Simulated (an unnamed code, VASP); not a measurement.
Mg in VASP and in the unnamed code

```
Mg
1.0
     3.20927    0.00000    0.00000
    -1.60464    2.77931    0.00000
     0.00000    0.00000    5.21033
Mg
2
Direct
  0.43760 0.74299 0.25000
  0.66667 0.33333 0.75000
```

Alike in both runs: task single point; functional PBEsol; k mesh 18 × 18 × 10; occupations gaussian, width 0.15 eV; no spin polarisation.

```csv
,VASP,unnamed code
version,VASP 6.6.1,unnamed code
potentials or method,"VASP PAW PBE potentials, release 64 (Mg)","scalar-relativistic, plane waves, PAW"
plane-wave cutoff (eV),520,420
valence electrons in the cell,4,20
```

The unnamed code gave:

* gap on the k mesh at the Fermi level (eV): none
* pressure (GPa): -0.9
* traceless stress, the component that is largest in VASP (GPa): -0.65
* rms of the force components (eV/Å): 0.089

Task: Which values does VASP return?

Result: gap on the k mesh at the Fermi level (eV): none; pressure (GPa): -1.0; traceless stress, the component that is largest in VASP (GPa): -0.66; rms of the force components (eV/Å): 0.090.

VASP's potentials were made for PBE, not for PBEsol. Atom by atom the forces differ by 0.001 eV/Å (rms over components). A gap of «none» marks a metal or a gap that the smearing closes. VASP's potentials hold 4 valence electrons a cell and the unnamed code's 20, so a difference there can come from the potentials and not from the codes.

Cost of the runs:

- unnamed code: 21 s of wall time on 1 thread of an Arm Neoverse V2, started by `dft run input.yaml --threads 1 --pin off --max-ram 2560MiB --backend cpu --events-out ev --progress --plain --runs-dir out`.

Each time is that of a single run on a shared host, so it is rough. A time includes anything else that the run computed. The unnamed code was a development build. These times show the scale of the cost.
